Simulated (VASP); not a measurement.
Write the native input for VASP 6.6.1 that does the following.

| Quantity | Value |
| --- | --- |
| Task | single point |
| Functional | LDA |
| Potentials or basis | VASP PAW LDA potentials, release 64 (In_d, Se) |
| Cutoff | 520 eV |
| k mesh | 7 × 7 × 6 |
| Occupations | fermi-dirac, width 0.05 eV |
| Spin | no spin polarisation |
| Dipole correction | no |
| Further INCAR settings | ALGO = Normal; EDIFF = 1e-07; NBANDS = 27 |

The structure of InSe lies in POSCAR:

```
InSe
1.0
    5.8649793859     -2.0682562983      0.0000000000
    5.8649793859      2.0682562983      0.0000000000
   -1.7346454858      0.0000000000      4.8029471088
In Se
2 2
Direct
    0.8882032500      0.8882032500      0.0468413600
    0.1117967500      0.1117967500      0.9531586400
    0.6609275900      0.6609275900      0.6689556200
    0.3390724100      0.3390724100      0.3310443800
```

These files were run (other wordings do the same):

INCAR

```
SYSTEM = InSe
PREC = Accurate
ENCUT = 520
EDIFF = 1E-7
ISMEAR = -1
SIGMA = 0.05
LREAL = .FALSE.
LASPH = .TRUE.
NELM = 60
ALGO = Normal
ISIF = 2
LWAVE = .FALSE.
LCHARG = .FALSE.
GGA = CA
NBANDS = 27
```

KPOINTS

```
Automatic mesh
0
G
  7 7 6
  0 0 0
```

Potentials or basis: VASP PAW LDA potentials, release 64 (In_d, Se).

Launch:

```sh
$ cat potpaw_LDA.64/In_d/POTCAR potpaw_LDA.64/Se/POTCAR > POTCAR
$ mpirun -np 1 vasp_std > vasp.out
```

It gave:

| Item | Value |
| --- | --- |
| Pressure | -3.5 GPa |
| Largest force | 0.210 eV/Å |
| Band gap on the k mesh | 0.97 eV (least direct gap 1.02 eV) |

Caveat: the cell stands under tension; spin-orbit coupling is left out, which moves the levels of the heavy elements.

It took 8 min on 1 thread of Oxide Virtual Turin-like Processor, with other jobs on the host, peak memory 0.36 GiB.
